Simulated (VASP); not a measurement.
Write the native input for VASP 6.6.1 that does the following.

```
Task                   : single point
Functional             : PBEsol
Potentials or basis    : VASP PAW PBE potentials, release 64 (Sb, Au, Cl)
Cutoff                 : 500 eV
k mesh                 : 6 × 6 × 6
Occupations            : fermi-dirac, width 0.03 eV
Spin                   : no spin polarisation
Dipole correction      : no
Further INCAR settings : ALGO = Normal; EDIFF = 1e-06; NBANDS = 31
```

The structure of SbAuCl4 lies in POSCAR:

```
SbAuCl4
1.0
   -2.8456130977      2.8456130977      5.3838837820
    2.8456130977     -2.8456130977      5.3838837820
    2.8456130977      2.8456130977     -5.3838837820
Sb Au Cl
1 1 4
Direct
    0.0000000000      0.0000000000      0.0000000000
    0.7500000000      0.2500000000      0.5000000000
    0.1512678527      0.6222223827      1.0328323241
    0.5893900586      0.1184355286     -0.0328323241
    0.8815644714      0.8487321473      0.4709545300
    0.3777776173      0.4106099414      0.5290454700
```

The input as run:

INCAR

```
SYSTEM = SbAuCl4
PREC = Accurate ; ENCUT = 500
EDIFF = 1E-6 ; ISMEAR = -1
SIGMA = 0.03 ; LREAL = .FALSE.
LASPH = .TRUE. ; NELM = 120
ALGO = Normal ; ISIF = 2
LWAVE = .FALSE. ; LCHARG = .FALSE.
GGA = PS ; NBANDS = 31
GGA_COMPAT = .FALSE.
```

KPOINTS

```
Automatic mesh
0
G
  6 6 6
  0 0 0
```

Potentials or basis: VASP PAW PBE potentials, release 64 (Sb, Au, Cl).

The run is started by

```bash
$ cat potpaw_PBE.64/Sb/POTCAR potpaw_PBE.64/Au/POTCAR potpaw_PBE.64/Cl/POTCAR > POTCAR
$ mpirun -np 1 vasp_std > vasp.out
```

Results of the run:

```
Pressure               : -0.1 GPa
Largest force          : 0.009 eV/Å
Band gap on the k mesh : 2.07 eV (least direct gap 2.09 eV)
```

Caveat: the PAW data sets were made with another functional, which shifts forces and pressure a little; spin-orbit coupling is left out, which moves the levels of the heavy elements.

It took 9 min on 1 thread of Intel Xeon 8259CL, on a shared host, peak memory 0.45 GiB.
